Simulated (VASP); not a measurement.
Wanted: the native input for a VASP 6.6.1 run.

```
Task                   : single point
Functional             : PBE
Dispersion             : D3(BJ)
Potentials or basis    : VASP PAW PBE potentials, release 64 (Cd, Te)
Cutoff                 : 500 eV
k mesh                 : 8 × 8 × 8
Occupations            : gaussian, width 0.02 eV
Spin                   : no spin polarisation
Dipole correction      : no
Further INCAR settings : ALGO = Normal; EDIFF = 1e-06; NBANDS = 16
```

The structure of CdTe lies in POSCAR:

```
CdTe
1.0
    0.0000000000      3.2905637141      3.2905637141
    3.2905637141      0.0000000000      3.2905637141
    3.2905637141      3.2905637141      0.0000000000
Cd Te
1 1
Direct
    0.0000000000      0.0000000000      0.0000000000
    0.2500000000      0.2500000000      0.2500000000
```

These files were run (other wordings do the same):

INCAR

```
ALGO     = Normal         # electronic algorithm
EDIFF    = 1E-6           # SCF threshold, eV
ENCUT    = 500            # plane-wave cutoff, eV
GGA      = PE             # functional
GGA_COMPAT= F            
ISIF     = 2              # what is computed and relaxed
ISMEAR   = 0              # smearing method
IVDW     = 12             # dispersion correction
LASPH    = T              # aspherical terms in the spheres
LCHARG   = T              # write CHGCAR
LELF     = T              # ELF
LREAL    = F              # projectors in reciprocal space
LVHAR    = T            
LWAVE    = F              # write WAVECAR
NBANDS   = 16             # bands
NELM     = 120            # most SCF steps
PREC     = Accurate       # precision mode
SIGMA    = 0.02           # smearing width, eV
```

KPOINTS

```
k-points
0
Gamma
  8 8 8
```

Potentials or basis: VASP PAW PBE potentials, release 64 (Cd, Te).

Run with:

```sh
$ cat potpaw_PBE.64/Cd/POTCAR potpaw_PBE.64/Te/POTCAR > POTCAR
$ mpirun -np 1 vasp_std > vasp.out
```

Results of the run:

```json
{
 "Pressure": "-1.0 GPa",
 "Band gap on the k mesh": "0.63 eV",
 "Dispersion energy per atom": "-0.324 eV"
}
```

Caveat: semilocal functionals underestimate gaps, and a narrow one can read as zero; spin-orbit coupling is left out, which moves the levels of the heavy elements.

It took 23 s on 1 thread of Intel(R) Xeon(R) Processor (Emerald Rapids), with other jobs on the host, peak memory 0.22 GiB.
